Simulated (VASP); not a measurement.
# V2SiS3 (P4mm) in VASP: notebook, part 2 of 2

VASP 6.6.1. The steps go on from the part before.

**3. Single point, r2SCAN**

POSCAR reads:

```
V2SiS3
1.0
    4.6105376386      0.0000000000      0.0000000000
    0.0000000000      4.6105376386      0.0000000000
    0.0000000000      0.0000000000      4.5882397777
V Si S
2 1 3
Direct
    0.5000000000      0.0000000000      0.2620780534
    0.0000000000      0.5000000000      0.2620780534
    0.5000000000      0.5000000000      0.0553212838
    0.5000000000      0.0000000000      0.7669589894
    0.0000000000      0.5000000000      0.7669589894
    0.0000000000      0.0000000000      0.2791683805
```

INCAR.step1 reads:

```
SYSTEM = V2SiS3
PREC = Accurate
ENCUT = 520
ISMEAR = 0
SIGMA = 0.1
LREAL = .False.
LASPH = .True.
NELM = 60
NBANDS = 33
GGA = PE
ALGO = Normal
EDIFF = 1E-4
LWAVE = .True.
LCHARG = .False.
```

INCAR.step2 reads:

```
SYSTEM = V2SiS3
PREC = Accurate
ENCUT = 520
EDIFF = 1E-6
ISMEAR = 0
SIGMA = 0.1
LREAL = .False.
LASPH = .True.
NELM = 60
ALGO = Normal
ISIF = 2
LWAVE = .False.
LCHARG = .False.
METAGGA = R2SCAN
LMIXTAU = .True.
NBANDS = 33
ISTART = 1
```

KPOINTS reads:

```
regular mesh
0
Gamma
  8 8 8
  0 0 0
```

Potentials or basis: VASP PAW PBE potentials, release 64 (V_sv, Si, S).

Run with:

```sh
$ cat potpaw_PBE.64/V_sv/POTCAR potpaw_PBE.64/Si/POTCAR potpaw_PBE.64/S/POTCAR > POTCAR
$ cp INCAR.step1 INCAR
$ mpirun -np 1 vasp_std > vasp.out
$ cp INCAR.step2 INCAR
$ mpirun -np 1 vasp_std > vasp.out
```

OUTCAR:

```text
SYSTEM = V2SiS3
   PREC = Accurate
   ENCUT = 520
   EDIFF = 1E-6
   ISMEAR = 0
   LREAL = .False.
   LASPH = .True.
   NELM = 60
   ISIF = 2
   METAGGA = R2SCAN
   ISTART = 1

 ion  position               nearest neighbor table
   1  0.500  0.000  0.262-   4 2.27   6 2.31   6 2.31   4 2.32   3 2.49   3 2.49
   2  0.000  0.500  0.262-   5 2.27   6 2.31   6 2.31   5 2.32   3 2.49   3 2.49
   3  0.500  0.500  0.055-   1 2.49   2 2.49   1 2.49   2 2.49   4 2.66   4 2.66   5 2.66   5 2.66

   4  0.500  0.000  0.767-   1 2.27   1 2.32   3 2.66   3 2.66
   5  0.000  0.500  0.767-   2 2.27   2 2.32   3 2.66   3 2.66
   6  0.000  0.000  0.279-   1 2.31   2 2.31   2 2.31   1 2.31

  LATTYP: Found a simple tetragonal cell.
 ALAT       =     4.6105376386
 C/A-ratio  =     0.9951637178

  Lattice vectors:

 A1 = (   4.6105376386,   0.0000000000,   0.0000000000)
 A2 = (   0.0000000000,   4.6105376386,   0.0000000000)
 A3 = (   0.0000000000,   0.0000000000,   4.5882397777)

Analysis of symmetry for initial positions (statically):
=====================================================================
 Subroutine PRICEL returns:
 Original cell was already a primitive cell.

 Routine SETGRP: Setting up the symmetry group for a
 simple tetragonal supercell.

 Subroutine GETGRP returns: Found  8 space group operations
 (whereof  8 operations were pure point group operations)
 out of a pool of 16 trial point group operations.

The static configuration has the point symmetry C_4v.

Analysis of symmetry for dynamics (positions and initial velocities):
=====================================================================
 Subroutine PRICEL returns:
 Original cell was already a primitive cell.

 Routine SETGRP: Setting up the symmetry group for a
 simple tetragonal supercell.

 Subroutine GETGRP returns: Found  8 space group operations
 (whereof  8 operations were pure point group operations)
 out of a pool of 16 trial point group operations.

The dynamic configuration has the point symmetry C_4v.

 Subroutine INISYM returns: Found  8 space group operations
 (whereof  8 operations are pure point group operations),
 and found     1 'primitive' translations

----------------------------------------------------------------------------------------

                                     Primitive cell

  volume of cell :      97.5325

  direct lattice vectors                    reciprocal lattice vectors
     4.610537639  0.000000000  0.000000000     0.216894445  0.000000000  0.000000000
     0.000000000  4.610537639  0.000000000     0.000000000  0.216894445  0.000000000
     0.000000000  0.000000000  4.588239778     0.000000000  0.000000000  0.217948505

  length of vectors
     4.610537639  4.610537639  4.588239778     0.216894445  0.216894445  0.217948505

  position of ions in fractional coordinates (direct lattice)
     0.500000000  0.000000000  0.262078053
     0.000000000  0.500000000  0.262078053
     0.500000000  0.500000000  0.055321284
     0.500000000  0.000000000  0.766958989
     0.000000000  0.500000000  0.766958989
     0.000000000  0.000000000  0.279168381

  ion indices of the primitive-cell ions
   primitive index   ion index
                 1           1
                 2           2
                 3           3
                 4           4
                 5           5
                 6           6

----------------------------------------------------------------------------------------

 KPOINTS: regular mesh

Automatic generation of k-mesh.
 Grid dimensions read from file:
 generate k-points for:    8    8    8

 Generating k-lattice:

  Cartesian coordinates                     Fractional coordinates (reciprocal lattice)
     0.027111806  0.000000000  0.000000000     0.125000000  0.000000000  0.000000000
     0.000000000  0.027111806  0.000000000     0.000000000  0.125000000  0.000000000
     0.000000000  0.000000000  0.027243563     0.000000000  0.000000000  0.125000000

  Length of vectors
     0.027111806  0.027111806  0.027243563

  Shift w.r.t. Gamma in fractional coordinates (k-lattice)
     0.000000000  0.000000000  0.000000000

 Subroutine IBZKPT returns following result:
 ===========================================

 Found     75 irreducible k-points:

 Following reciprocal coordinates:
            Coordinates               Weight
  0.000000  0.000000  0.000000      1.000000
  0.125000  0.000000  0.000000      4.000000
  0.250000  0.000000  0.000000      4.000000
  0.375000  0.000000  0.000000      4.000000
  0.500000  0.000000  0.000000      2.000000
  0.125000  0.125000  0.000000      4.000000
[... 16 lines left out ...]
  0.375000  0.125000  0.125000     16.000000
  0.500000  0.125000  0.125000      8.000000
 [... further k-points ...]
   k-points           NKPTS =     75   k-points in BZ     NKDIM =     75   number of bands    NBANDS=     33
   number of dos      NEDOS =    301   number of ions     NIONS =      6
   total plane-waves  NPLWV =  46656
   dimension x,y,z NGX =    36 NGY =   36 NGZ =   36
   dimension x,y,z NGXF=    72 NGYF=   72 NGZF=   72
   ions per type =               2   1   3
   NGX,Y,Z   is equivalent  to a cutoff of  12.98, 12.98, 13.04 a.u.
   NGXF,Y,Z  is equivalent  to a cutoff of  25.96, 25.96, 26.09 a.u.
 SYSTEM =  V2SiS3
   PREC   = accura    normal or accurate (medium, high low for compatibility)
   ISTART =      1    job   : 0-new  1-cont  2-samecut
   ICHARG =      0    charge: 1-file 2-atom 10-const
   ISPIN  =      1    spin polarized calculation?
   LNONCOLLINEAR =      F non collinear calculations
   LSORBIT =      F    spin-orbit coupling
   LASPH  =      T    aspherical Exc in radial PAW
   ENCUT  =  520.0 eV  38.22 Ry    6.18 a.u.   8.57  8.57  8.53*2*pi/ulx,y,z
   NELM   =     60;   NELMIN=  2; NELMDL=  0     # of ELM steps
   EDIFF  = 0.1E-05   stopping-criterion for ELM
   LREAL  =      F    real-space projection
[... 7 lines left out ...]
   TEBEG  =    0.0;   TEEND  =   0.0 temperature during run
   PSTRESS=    0.0 pullay stress
   NELECT =      48.0000    total number of electrons
   NUPDOWN=      -1.0000    fix difference up-down
   EMIN   =  10.00;   EMAX   =-10.00  energy-range for DOS
   EFERMI =   0.00;   METHOD = LEGACY
   ISMEAR =     0;   SIGMA  =   0.10  broadening in eV -4-tet -1-fermi 0-gaus
   EFERMI_NEDOS =   21; number of points for ismear=-14 and -15
   IALGO  =     38    algorithm
   IMIX   =      4    mixing-type and parameters
     AMIX     =   0.40;   BMIX     =  1.00
     AMIX_MAG =   1.60;   BMIX_MAG =  1.00
  volume/ion in A,a.u.               =      16.26       109.70
  Fermi-wavevector in a.u.,A,eV,Ry     =   1.292525  2.442517 22.730164  1.670620
  Thomas-Fermi vector in A             =   2.424227
   LORBIT       =      0    0 simple, 1 ext, 2 COOP (PROOUT), +10 PAW based schemes
   METAGGA = R2SCAN    functional components
   LHFCALC =     F    Hartree Fock is set to
   AEXX    =    0.0000 exact exchange contribution
   IVDW    =     0    specifies the selected vdW correction
   LEPSILON=     F    determine dielectric tensor
   LRPA    =     F    only Hartree local field effects (RPA)
 non-spin polarized calculation
 Gauss-broadening in eV      SIGMA  =   0.10
  energy-cutoff  :      520.00
  volume of cell :       97.53
 maximum number of plane-waves:      2649
 NGX is ok and might be reduce to    36
   NGX = 17   NGY = 17   NGZ = 17

 number of electron      47.9999986 magnetization

 Free energy of the ion-electron system (eV)
  ---------------------------------------------------
  ext. energy  EPLUGINS =         0.00000000
  ---------------------------------------------------
  free energy    TOTEN  =       -63.47660655 eV

  energy without entropy =      -63.45991070  energy(sigma->0) =      -63.46825862

 E-fermi :   7.4950     XC(G=0): -11.6083

 val. band max:        7.4904279320   @ k =   0.0000   0.0000   0.0000
 cond. band min:       7.4981436276   @ k =   0.3750   0.3750   0.0000
 fundamental gap:      0.0077156957
 Fermi energy:         7.4949566750

 k-point     1 :       0.0000    0.0000    0.0000
  band No.  band energies     occupation
      1     -59.7453      2.00000
      2     -59.7337      2.00000
      3     -32.6808      2.00000
      4     -32.6666      2.00000
      5     -32.5887      2.00000
      6     -32.5887      2.00000
[... 25 lines left out ...]
     32      10.5142      0.00000
     33      11.4230      0.00000
[... 797 lines left out ...]
      3     -32.6743      2.00000
      4     -32.6743      2.00000
      5     -32.6082      2.00000
      6     -32.5679      2.00000
[... 25 lines left out ...]
     32      10.8728      0.00000
     33      11.0830      0.00000

 [... further k-points ...]
[... 5 lines left out ...]
  --------------------------------------------------------------------------------------
  -------------------------------------------------------------------------------------
  Total       -0.5622994     -0.5622994     -0.8762783      0.0000000      0.0000000      0.0000000
  in kB       -9.2369575     -9.2369575    -14.3947261      0.0000000      0.0000000      0.0000000
  external PRESSURE =     -10.9562137 kB  Pullay stress =       0.0000000 kB

 VOLUME and BASIS-vectors are now :
 -----------------------------------------------------------------------------
  energy-cutoff  :      520.00
  volume of cell :       97.53
      direct lattice vectors                 reciprocal lattice vectors
     4.610537639  0.000000000  0.000000000     0.216894445  0.000000000  0.000000000
     0.000000000  4.610537639  0.000000000     0.000000000  0.216894445  0.000000000
     0.000000000  0.000000000  4.588239778     0.000000000  0.000000000  0.217948505

 POSITION                                       TOTAL-FORCE (eV/Angst)
 -----------------------------------------------------------------------------------
      2.30527      0.00000      1.20248         0.000000      0.000000     -0.116439
      0.00000      2.30527      1.20248        -0.000000      0.000000     -0.116439
      2.30527      2.30527      0.25383         0.000000     -0.000000      0.140946
      2.30527      0.00000      3.51899         0.000000     -0.000000      0.037649
      0.00000      2.30527      3.51899         0.000000      0.000000      0.037649
      0.00000      0.00000      1.28089         0.000000      0.000000      0.016633
 -----------------------------------------------------------------------------------
    total drift:                                0.000000     -0.000000     -0.000444

  FREE ENERGIE OF THE ION-ELECTRON SYSTEM (eV)
  ---------------------------------------------------
  free  energy   TOTEN  =       -63.4766065467 eV

  energy  without entropy=      -63.4599107008  energy(sigma->0) =      -63.46825862
```

Run time: 4.7 min. Hardware: 1 thread of Intel Xeon 6975P-C (Granite Rapids), shared host; peak memory 0.35 GiB.

What came out:

| Item | Value |
| --- | --- |
| Free energy | -63.4766 eV |
| Pressure | -1.1 GPa |
| Largest force | 0.141 eV/Å |
| Band gap on the k mesh | zero (bands 24 and 25 overlap by 1.41 eV) |

Forces in eV/Å, atoms in the order of the input:
```
V    0.000  0.000 -0.116
V    0.000  0.000 -0.116
Si   0.000  0.000  0.141
S    0.000  0.000  0.038
S    0.000  0.000  0.038
S    0.000  0.000  0.017
```

Caveat: the PAW data sets were made with another functional, which shifts forces and pressure a little; the run has no spin polarisation.

**4. Relaxation of cell and atoms, PBE**

This run uses another cell than the first one, of 16.17 Å³/atom.

INCAR reads:

```
ALGO = Normal ; EDIFF = 1E-6
EDIFFG = -0.01 ; ENCUT = 600
GGA = PE ; IBRION = 2
ISIF = 3 ; ISMEAR = 0
LASPH = T ; LCHARG = F
LREAL = F ; LWAVE = F
NELM = 80 ; NSW = 100
PREC = Accurate ; SIGMA = 0.1
```

KPOINTS reads:

```
k-points
0
Gamma
  8 8 8
```

POSCAR reads:

```
V2SiS3
1.0
    4.5873932978      0.0000000000      0.0000000000
    0.0000000000      4.5873932978      0.0000000000
    0.0000000000      0.0000000000      4.6095577521
V Si S
2 1 3
Direct
    0.5000000000      0.0000000000      0.2650128482
    0.0000000000      0.5000000000      0.2650128482
    0.5000000000      0.5000000000      0.0445828471
    0.5000000000      0.0000000000      0.7696475137
    0.0000000000      0.5000000000      0.7696475137
    0.0000000000      0.0000000000      0.2786601791
```

Run with:

```sh
$ cat potpaw_PBE.64/V_sv/POTCAR potpaw_PBE.64/Si/POTCAR potpaw_PBE.64/S/POTCAR > POTCAR
$ mpirun -np 1 vasp_std > vasp.out
```

Wall time 10 min (1 thread of Intel Xeon 6975P-C (Granite Rapids), shared host); peak memory 0.4 GiB.

It converged, with:

- Free energy: -37.8046 eV
- Relaxed volume: 16.26 Å³/atom
- Relaxed cell: a = 4.609 Å, b = 4.609 Å, c = 4.592 Å, α = 90.00°, β = 90.00°, γ = 90.00°
- Space group after relaxing (to 0.1 Å): P4mm (No. 99)
- Energy gained by relaxing: 0.9 meV/atom
- Ionic steps: 10
- Pressure after relaxing: 0.0 GPa
- Largest force after relaxing: 0.009 eV/Å
- Band gap on the k mesh: zero (bands 24 and 25 overlap by 1.32 eV)

Forces in eV/Å, atoms in the order of the input:
```
V    0.000  0.000  0.007
V    0.000  0.000  0.007
Si   0.000  0.000  0.001
S    0.000  0.000 -0.003
S    0.000  0.000 -0.003
S    0.000  0.000 -0.009
```

Stress tensor (GPa, compression positive):
```
 0.00  0.00  0.00
 0.00  0.00  0.00
 0.00  0.00 -0.09
```

The path:
```csv
step,energy change (eV),largest force (eV/Å),pressure (GPa),volume (Å³)
1,0.0000,0.1120,0.05,97.00
2,-0.0019,0.1234,0.14,97.08
3,-0.0021,0.1307,0.19,97.12
4,-0.0033,0.1109,-0.03,97.36
5,-0.0042,0.0734,-0.44,97.84
6,-0.0052,0.0241,-0.04,97.55
7,-0.0052,0.0248,0.00,97.53
8,-0.0052,0.0245,0.00,97.54
9,-0.0053,0.0197,-0.01,97.54
10,-0.0053,0.0086,-0.03,97.56
```

Final structure:
```
V Si S
1.0
     4.60936    0.00000    0.00000
     0.00000    4.60936    0.00000
     0.00000    0.00000    4.59173
V Si S
2 1 3
Direct
  0.50000 0.00000 0.26190
  0.00000 0.50000 0.26190
  0.50000 0.50000 0.05443
  0.50000 0.00000 0.76720
  0.00000 0.50000 0.76720
  0.00000 0.00000 0.27993
```

Levels at points of the mesh, in eV from the Fermi level:
```tsv
k point	band 21	band 22	band 23	band 24	band 25	band 26	band 27	band 28
(0.00, 0.00, 0.00)	-1.41	-1.25	-0.85	-0.85	-0.13	-0.02	0.03	0.03
(0.50, 0.00, 0.00)	-1.45	-1.19	-0.84	-0.76	-0.66	-0.48	0.65	1.18
(0.50, 0.50, 0.00)	-1.64	-1.31	-1.16	-0.23	0.14	0.26	0.94	0.94
(0.00, 0.00, 0.50)	-2.20	-1.75	-1.03	-0.06	0.69	0.69	1.41	1.77
(0.50, 0.00, 0.50)	-1.52	-1.41	-0.32	0.66	1.12	1.18	1.30	1.31
(0.50, 0.50, 0.50)	-1.75	-1.40	-0.52	0.49	1.34	1.34	1.65	1.93
```

Caveat: the highest band is partly filled, so the run has too few bands; the run has no spin polarisation.

**5. Overview**

```csv
task,level,cell,cutoff (eV),gap on the mesh (eV),pressure (GPa),largest force (eV/Å)
single point,PBE,"a = 4.611, b = 4.611, c = 4.588 Å, 6 atoms, atomic positions A",520,none,0.0,0.01
single point,r2SCAN,"a = 4.611, b = 4.611, c = 4.588 Å, 6 atoms, atomic positions A",520,none,-1.1,0.14
relaxation of cell and atoms,PBE,"relaxed from a = 4.587, b = 4.587, c = 4.610 Å, 6 atoms, atomic positions B",600,none,0.0,0.01
```

Alike in all rows: potentials or basis VASP PAW PBE potentials, release 64 (V_sv, Si, S); no spin polarisation; k mesh 8 × 8 × 8; smearing gaussian 0.1 eV.

Caveats: the run has no spin polarisation; the PAW data sets were made with another functional, which shifts forces and pressure a little (at least some runs); the highest band is partly filled, so the run has too few bands (at least some runs).

Total energies depend on the potentials used, so only differences within one code and one set of settings carry meaning.
